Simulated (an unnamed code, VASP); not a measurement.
Two plane-wave programs on Ta3WN2

INCAR

```
ALGO     = Normal         # electronic algorithm
EDIFF    = 1E-6           # SCF threshold, eV
ENCUT    = 600            # plane-wave cutoff, eV
GGA      = PE             # functional
GGA_COMPAT= False        
ISIF     = 2              # what is computed and relaxed
ISMEAR   = 0              # smearing method
ISPIN    = 2              # spin polarisation
LASPH    = True           # aspherical terms in the spheres
LCHARG   = True           # write CHGCAR
LELF     = True           # ELF
LMAXMIX  = 4              # l up to which the mixer works
LORBIT   = 11             # projections on sites
LREAL    = False          # projectors in reciprocal space
LVHAR    = True         
LWAVE    = False          # write WAVECAR
MAGMOM   = 1 1 1 0 0 0    # initial moments
NBANDS   = 42             # bands
NELM     = 200            # most SCF steps
PREC     = Accurate       # precision mode
SIGMA    = 0.1            # smearing width, eV
```

File KPOINTS:

```
k-points
0
Gamma
  3 3 6
```

Contents of POSCAR:

```
Ta3WN2
1.0
    5.8204055069      0.0000000000      0.0000000000
   -2.9102027535      5.0406190293      0.0000000000
    0.0000000000      0.0000000000      2.7899137659
Ta W N
3 1 2
Direct
    0.5000000000      0.0000000000      0.5000000000
    0.5000000000      0.5000000000      0.5000000000
    0.0000000000      0.5000000000      0.5000000000
    0.0000000000      0.0000000000      0.0000000000
    0.3333333333      0.6666666667      0.0000000000
    0.6666666667      0.3333333333      0.0000000000
```

Input for the unnamed code:

```yaml
crystal:
  lattice:
    - [5.8204055069, 0.0, 0.0]
    - [-2.9102027535, 5.0406190293, 0.0]
    - [0.0, 0.0, 2.7899137659]
  atoms:
    - { symbol: Ta, position: [0.5, 0.0, 0.5], spin: 1.0 }
    - { symbol: Ta, position: [0.5, 0.5, 0.5], spin: 1.0 }
    - { symbol: Ta, position: [0.0, 0.5, 0.5], spin: 1.0 }
    - { symbol: W, position: [0.0, 0.0, 0.0] }
    - { symbol: "N", position: [0.3333333333, 0.6666666667, 0.0] }
    - { symbol: "N", position: [0.6666666667, 0.3333333333, 0.0] }
basis:
  ecutwfc: 420
kpoints:
  mp_grid: { grid: [3, 3, 6] }
hamiltonian:
  xc: pbe
scf:
  occupations: { method: gaussian, width: 0.1 }
  lower_state_search: "off"
output:
  forces: true
  stress: true
  eigenvalues: true
  populations: true
magnetization:
  spin_polarized: true
```

Change from the starting cell: species swapped into the LuB2Os3 type (P6/mmm, No. 191).

Alike in both runs: task single point; functional PBE; k mesh 3 × 3 × 6; occupations gaussian, width 0.1 eV; collinear spin.

|  | VASP | unnamed code |
| --- | --- | --- |
| version | VASP 6.6.1 | unnamed code |
| potentials or method | VASP PAW PBE potentials, release 64 (Ta_pv, W_sv, N) | scalar-relativistic, plane waves, PAW |
| plane-wave cutoff (eV) | 600 | 420 |
| valence electrons in the cell | 57 | 63 |

VASP gave:

```
gap on the k mesh at the Fermi level (eV)                     : none
pressure (GPa)                                                : 1.0
traceless stress, the component that is largest in VASP (GPa) : 0.11
net moment per atom (μB)                                      : 0.00
```

Problem. Estimate the unnamed code's values.

Solution. gap on the k mesh at the Fermi level (eV): none; pressure (GPa): 0.5; traceless stress, the component that is largest in VASP (GPa): -0.05; net moment per atom (μB): 0.00.

A gap of «none» marks a metal or a gap that the smearing closes. The functional is the same, so the differences come from potentials, cutoffs and numerics. VASP's potentials hold 57 valence electrons a cell and the unnamed code's 63, so a difference there can come from the potentials and not from the codes. The unnamed code's warnings: seeded moment not kept.

The k mesh is coarse, so the values compare programs but aren't converged. Spin-orbit coupling is off throughout.

Run times:

|  | unnamed code | VASP |
| --- | --- | --- |
| wall time | 18 s | not given |
| run on | 1 thread | 1 core |
| processor | Intel Xeon at 2.5 GHz (Skylake/Cascade Lake) | virtual AMD Turin |
| launch command | `dft run input.yaml --threads 1 --pin off --max-ram 2560MiB --backend cpu --events-out ev --progress --plain --runs-dir out` | `mpirun -np 1 vasp_std > vasp.out` |

Each time is that of a single run on a host shared with other jobs, which can slow it. A time includes anything else that the run computed. The unnamed code was a development build.
